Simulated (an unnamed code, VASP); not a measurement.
Zr3Si2F: VASP beside the unnamed code

INCAR

```
SYSTEM = Zr3Si2F
PREC = Accurate ; ENCUT = 600
EDIFF = 1E-6 ; ISMEAR = 0
SIGMA = 0.1 ; LREAL = .False.
LASPH = .True. ; NELM = 60
ALGO = Normal ; ISIF = 3
LWAVE = .False. ; LCHARG = .False.
GGA = PE ; IBRION = 2
NSW = 100 ; EDIFFG = -0.01
```

KPOINTS

```
Automatic mesh
0
Gamma
  14 14 4
  0 0 0
```

The input POSCAR:

```
Zr3Si2F
1.0
    2.8659769343      0.0000000000      0.0000000000
    0.0000000000      2.8659769343      0.0000000000
    0.0000000000      0.0000000000     13.3961609728
Zr Si F
3 2 1
Direct
    0.0000000000      0.0000000000      0.3559468159
    0.0000000000      0.0000000000      0.6440531841
    0.5000000000      0.5000000000      0.0000000000
    0.5000000000      0.0000000000      0.1822651541
    0.0000000000      0.5000000000      0.8177348459
    0.5000000000      0.5000000000      0.5000000000
```

Input for the unnamed code:

```yaml
crystal:
  lattice:
    - [2.8659769343, 0.0, 0.0]
    - [0.0, 2.8659769343, 0.0]
    - [0.0, 0.0, 13.3961609728]
  atoms:
    - { symbol: Zr, position: [0.0, 0.0, 0.3559468159] }
    - { symbol: Zr, position: [0.0, 0.0, 0.6440531841] }
    - { symbol: Zr, position: [0.5, 0.5, 0.0] }
    - { symbol: Si, position: [0.5, 0.0, 0.1822651541] }
    - { symbol: Si, position: [0.0, 0.5, 0.8177348459] }
    - { symbol: F, position: [0.5, 0.5, 0.5] }
basis:
  ecutwfc: 420
kpoints:
  mp_grid: { grid: [14, 14, 4] }
hamiltonian:
  xc: pbe
scf:
  occupations: { method: gaussian, width: 0.1 }
output:
  forces: true
  stress: true
  eigenvalues: true
  write_density: true
  write_potential: true
  elf: true
  volumetric_format: npy
relax:
  adjacent_minimum: "off"
  f_tol: 0.01
  max_steps: 80
  cell: { stress_tol: 0.05 }
```

Change from the starting cell: species swapped into the CsLi2I3 type (P-4m2, No. 115).

Alike in both runs: task relaxation of cell and atoms; functional PBE; k mesh 14 × 14 × 4; occupations gaussian, width 0.1 eV; no spin polarisation.

```csv
,VASP,unnamed code
version,VASP 6.6.1,unnamed code
potentials or method,"VASP PAW PBE potentials, release 64 (Zr_sv, Si, F)","scalar-relativistic, plane waves, PAW"
plane-wave cutoff (eV),600,420
valence electrons in the cell,51,51
```

VASP gave:

```
gap on the k mesh at the Fermi level, each at its own relaxed structure (eV)  : none
relaxed volume (Å³/atom)                                                      : 18.25
relaxed length of the cell vector where the two differ most in proportion (Å) : 13.391
```

Q: What did the unnamed code give for the same quantities?

A: gap on the k mesh at the Fermi level, each at its own relaxed structure (eV): none; relaxed volume (Å³/atom): 18.24; relaxed length of the cell vector where the two differ most in proportion (Å): 13.395.

A gap of «none» marks a metal or a gap that the smearing closes.

How long it took:

|  | VASP | unnamed code |
| --- | --- | --- |
| wall time | not given | 248 s |
| run on | 1 core | 1 thread |
| processor | Intel Xeon 8259CL | Arm Neoverse V1 |
| launch command | `mpirun -np 1 vasp_std > vasp.out` | `dft run input.yaml --threads 1 --pin off --max-ram 2560MiB --backend cpu --events-out ev --progress --plain --runs-dir out` |

Each run was timed once on a shared host, so it is rough. The unnamed code's time covers its whole relaxation, of 6 steps. The unnamed code was a development build.
